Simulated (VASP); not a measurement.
Here is a VASP 6.6.1 calculation.

File INCAR:

```
SYSTEM = Ag3BiAs
ALGO = Normal ; EDIFF = 1E-6
ENCUT = 500 ; GGA = PE
GGA_COMPAT = .False. ; ISIF = 2
ISMEAR = 0 ; LASPH = .True.
LCHARG = .False. ; LREAL = .False.
LWAVE = .False. ; NBANDS = 34
NELM = 120 ; PREC = Accurate
SIGMA = 0.2
```

File KPOINTS:

```
k-points
0
Gamma
  4 4 3
  0 0 0
```

The input POSCAR:

```
Ag3BiAs
1.0
    5.5241460228     -0.0000000031      0.0000000000
   -2.7620730087      4.7840507914      0.0000000000
    0.0000000000      0.0000000000      5.6948669008
Ag Bi As
3 1 1
Direct
    0.4975112907      0.0000000000      0.0000000000
    0.0000000000      0.4975112907      0.0000000000
    0.5024887093      0.5024887093      0.0000000000
    0.0000000000      0.0000000000      0.5000000000
    0.0000000000      0.0000000000      0.0000000000
```

Potentials or basis: VASP PAW PBE potentials, release 64 (Ag, Bi_d, As).

Command:

```bash
$ cat potpaw_PBE.64/Ag/POTCAR potpaw_PBE.64/Bi_d/POTCAR potpaw_PBE.64/As/POTCAR > POTCAR
$ mpirun -np 1 vasp_std > vasp.out
```

Task: Predict the largest force.

Result: 0.016 eV/Å.

Task: What does it give for the band gap on the k mesh?

Result: Zero (an odd number of electrons rules out a gap without spin polarisation).

Task: Estimate the pressure.

Result: 0.1 GPa.

Forces in eV/Å, atoms in the order of the input:
```
Ag   0.016  0.000  0.000
Ag  -0.008  0.014  0.000
Ag  -0.008 -0.014  0.000
Bi   0.000  0.000  0.000
As   0.000  0.000  0.000
```

Caveat: the k points lie up to 0.37 Å⁻¹ apart, too coarse for converged energies and pressures of a metal; spin-orbit coupling is left out, which moves the levels of the heavy elements.

Timing: the PBE single point behind this (5 atoms in its input) took 75 s of wall time on one MPI rank of Intel Xeon 8481C. The host was shared with other jobs.
